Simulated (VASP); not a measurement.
Here is a VASP 6.6.1 calculation.

INCAR

```
SYSTEM = ScAl2
ALGO     = Fast           ! electronic algorithm
EDIFF    = 1E-7           ! SCF threshold, eV
ENCUT    = 520            ! plane-wave cutoff, eV
GGA      = PS             ! functional
ISIF     = 2              ! what is computed and relaxed
ISMEAR   = 0              ! smearing method
LASPH    = .True.         ! aspherical terms in the spheres
LCHARG   = .True.         ! write CHGCAR
LELF     = .True.         ! ELF
LREAL    = .False.        ! projectors in reciprocal space
LVHAR    = .True.       
LWAVE    = .False.        ! write WAVECAR
NBANDS   = 26             ! bands
NELM     = 100            ! most SCF steps
PREC     = Accurate       ! precision mode
SIGMA    = 0.1            ! smearing width, eV
```

Contents of KPOINTS:

```
k-points
0
Gamma
  6 6 6
  0 0 0
```

POSCAR

```
ScAl2
1.0
   -0.0394514353      3.7305314630      3.7455902361
    3.7689344287     -0.0506590213      3.7567978222
    3.7709858887      3.7437905091     -0.0527104813
Sc Al
2 4
Direct
    0.5227941618      0.4986130679      0.4881348473
    0.7298280312      0.7588573922      0.7540102219
    0.1031493139      0.1186973092      0.1398684433
    0.6292448432      0.1420895101      0.0902557737
    0.1282378531      0.5969920162      0.1350130824
    0.1444938371      0.1635542221      0.6380465752
```

Potentials or basis: VASP PAW PBE potentials, release 64 (Sc_sv, Al).

Launch:

```console
$ cat potpaw_PBE.64/Sc_sv/POTCAR potpaw_PBE.64/Al/POTCAR > POTCAR
$ mpirun -np 1 vasp_std > vasp.out
```

(1) What does it give for the band gap on the k mesh?

(2) What does it give for the largest force?

(3) What does it give for the pressure?

Results:

(1) zero (bands 17 and 18 overlap by 2.17 eV).

(2) 1.695 eV/Å.

(3) 0.9 GPa.

Caveat: the cell differs from its parent crystal (atoms moved at random and the cell strained at random); the PAW data sets were made with another functional, which shifts forces and pressure a little.

The PBEsol single point behind this (6 atoms in its input) needed 3.6 min of wall time on one MPI rank of Intel Xeon Platinum 8559C (Emerald Rapids). The host was shared with other jobs, which can slow a run.
